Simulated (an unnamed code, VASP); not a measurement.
One calculation of GaAs5, two programs

```
CELL_PARAMETERS angstrom
6.13236 0.00000 0.00000
-3.06618 5.31078 0.00000
0.00000 0.00000 5.61939
ATOMIC_POSITIONS crystal
Ga 0.00000 0.00000 0.50000
As 0.00000 0.65754 0.00000
As 0.33333 0.66667 0.50000
As 0.65754 0.00000 0.00000
As 0.66667 0.33333 0.50000
As 0.34246 0.34246 0.00000
```

Change from the starting cell: species swapped into the Mg5Sc type (P-62m, No. 189).

Alike in both runs: task relaxation of cell and atoms; functional PBE; k mesh 3 × 3 × 4; occupations gaussian, width 0.1 eV; no spin polarisation.

```csv
,VASP,unnamed code
version,VASP 6.6.1,unnamed code
potentials or method,"VASP PAW PBE potentials, release 64 (Ga_d, As_d), cutoff 600 eV","scalar-relativistic, plane waves, PAW"
valence electrons in the cell,88,88
```

The unnamed code gave:

- gap on the k mesh at the Fermi level, each at its own relaxed structure (eV): none
- relaxed volume (Å³/atom): 19.50
- relaxed cell length with the largest relative difference (Å): 5.224

Problem. What did VASP give for the same quantities?

Solution. gap on the k mesh at the Fermi level, each at its own relaxed structure (eV): none; relaxed volume (Å³/atom): 20.30; relaxed cell length with the largest relative difference (Å): 5.327.

A gap of «none» marks a metal or a gap that the smearing closes.

The k mesh is coarse, so the values compare programs but aren't converged. Noted on VASP's run: the volume moved by over 15 %.

Run times:

- unnamed code: 83 s of wall time on 1 thread of an Intel Xeon Platinum 8259CL (Skylake/Cascade Lake), started by `dft run input.yaml --threads 1 --pin off --max-ram 2560MiB --backend cpu --events-out ev --progress --plain --runs-dir out`.

Each run was timed once on a shared host, so it is rough. The unnamed code's time covers its whole relaxation, of 10 steps. The unnamed code was a development build.
